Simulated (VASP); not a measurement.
## CoSi: single point with LDA

CoSi:

```
CELL_PARAMETERS angstrom
4.43800 0.00000 0.00000
0.00000 4.43800 0.00000
0.00000 0.00000 4.43800
ATOMIC_POSITIONS crystal
Co 0.14000 0.14000 0.14000
Co 0.36000 0.86000 0.64000
Co 0.64000 0.36000 0.86000
Co 0.86000 0.64000 0.36000
Si 0.84300 0.84300 0.84300
Si 0.65700 0.15700 0.34300
Si 0.34300 0.65700 0.15700
Si 0.15700 0.34300 0.65700
```

* Program: VASP 6.6.1
* Task: single point
* Functional: LDA
* Potentials or basis: VASP PAW LDA potentials, release 64 (Co, Si)
* Cutoff: 600 eV
* k mesh: 5 × 5 × 5
* Occupations: fermi-dirac, width 0.05 eV
* Spin: collinear spin, ferromagnetic start
* Starting moments: [3.0, 3.0, 3.0, 3.0, 0.0, 0.0, 0.0, 0.0] μB

```
Pressure                                              : -12.4 GPa
Largest force                                         : 0.163 eV/Å
Band gap on the k mesh                                : zero (filled and empty bands touch)
Net moment                                            : 0.00 μB per cell
Valence electrons inside the program's atomic spheres : Co 8.64; Si 1.62
```

Forces on the atoms (eV/Å):
```
Co   0.094  0.094  0.094
Co  -0.094 -0.094  0.094
Co   0.094 -0.094 -0.094
Co  -0.094  0.094 -0.094
Si  -0.070 -0.070 -0.070
Si   0.070  0.070 -0.070
Si  -0.070  0.070  0.070
Si   0.070 -0.070  0.070
```

Levels at points of the mesh, in eV from the Fermi level:
Spin up:
```csv
k point,band 24,band 25,band 26,band 27,band 28,band 29
"(0.00, 0.00, 0.00)",-0.80,-0.04,-0.04,-0.04,2.44,2.44
```
Spin down:
```tsv
k point	band 22	band 23	band 24	band 25	band 26	band 27	band 28	band 29	band 30	band 31
(0.00, 0.00, 0.00)	-0.93	-0.80	-0.80	-0.04	-0.04	-0.04	2.44	2.44	2.44	2.92
```

It took 2.5 min on 1 thread of Intel Xeon 8259CL (shared host), peak memory 0.22 GiB.

Caveat: the cell stands under tension; the moments typed at the start vanished in this run.
